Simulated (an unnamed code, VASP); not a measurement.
One calculation of V, two programs

```
V
1.0
    -1.46720    1.46720    1.46720
     1.46720   -1.46720    1.46720
     1.46720    1.46720   -1.46720
V
1
Direct
  0.00000 0.00000 0.00000
```

Alike in both runs: task relaxation of cell and atoms; functional LDA; k mesh 28 × 28 × 28; occupations gaussian, width 0.1 eV; no spin polarisation.

```csv
,VASP,unnamed code
version,VASP 6.6.1,unnamed code
potentials or method,"VASP PAW LDA potentials, release 64 (V_sv)","scalar-relativistic, plane waves, PAW"
plane-wave cutoff (eV),600,420
valence electrons in the cell,13,13
```

|  | VASP | unnamed code | unnamed code less VASP |
| --- | --- | --- | --- |
| gap on the k mesh at the Fermi level, each at its own relaxed structure (eV) | none | none | - |
| relaxed volume (Å³/atom) | 12.56 | 12.53 | -0.026 |
| relaxed length of the cell vector where the two differ most in proportion (Å) | 2.536 | 2.534 | -0.0017 |

The unnamed code warns that its potentials were made for another functional, while VASP's fit it. LDA's correlation is that of Perdew and Zunger in VASP and of Perdew and Wang (1992) in the unnamed code. A gap of «none» marks a metal or a gap that the smearing closes.

Time and hardware:

- unnamed code: 5.5 s of wall time on 4 threads of an Arm Neoverse V2, started by `dft run input.yaml --threads 4 --pin off --max-ram 10240MiB --backend cpu --events-out ev --progress --plain --runs-dir out`.

Each time is that of a single run on a host shared with other jobs, which can slow it. The unnamed code's time covers its whole relaxation, of 4 steps. The unnamed code was a development build.
